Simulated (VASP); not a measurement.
A run of VASP 6.6.1 is set up as follows.

The input INCAR:

```
PREC     = Accurate       # precision mode
ENCUT    = 500            # plane-wave cutoff, eV
EDIFF    = 1E-6           # SCF threshold, eV
ISMEAR   = -1             # smearing method
SIGMA    = 0.1            # smearing width, eV
LREAL    = False          # projectors in reciprocal space
LASPH    = True           # aspherical terms in the spheres
NELM     = 120            # most SCF steps
ALGO     = Normal         # electronic algorithm
ISIF     = 2              # what is computed and relaxed
LWAVE    = False          # write WAVECAR
LCHARG   = False          # write CHGCAR
NBANDS   = 16             # bands
GGA_COMPAT= False
```

Contents of KPOINTS:

```
Automatic mesh
0
Gamma
  13 13 13
```

File POSCAR:

```
GaP
1.0
    0.0000000000      2.6405219009      2.6405219009
    2.6405219009      0.0000000000      2.6405219009
    2.6405219009      2.6405219009      0.0000000000
Ga P
1 1
Direct
    0.0000000000      0.0000000000      0.0000000000
    0.2500000000      0.2500000000      0.2500000000
```

Potentials or basis: VASP PAW LDA potentials, release 64 (Ga_d, P).

Launch:

```bash
$ cat potpaw_LDA.64/Ga_d/POTCAR potpaw_LDA.64/P/POTCAR > POTCAR
$ mpirun -np 1 vasp_std > vasp.out
```

**Question.** What does it give for the pressure?

**Answer.** 6.5 GPa.

**Question.** What does it give for the band gap on the k mesh?

**Answer.** 1.27 eV (least direct gap 2.44 eV).

Caveat: the cell stands under pressure; an odd mesh through Γ misses points on the zone boundary, where band edges can lie.

Time and hardware: the LDA single point behind this (2 atoms in its input) took 30 s (wall time) on one MPI rank of Intel Xeon 8481C. The host was shared with other jobs.
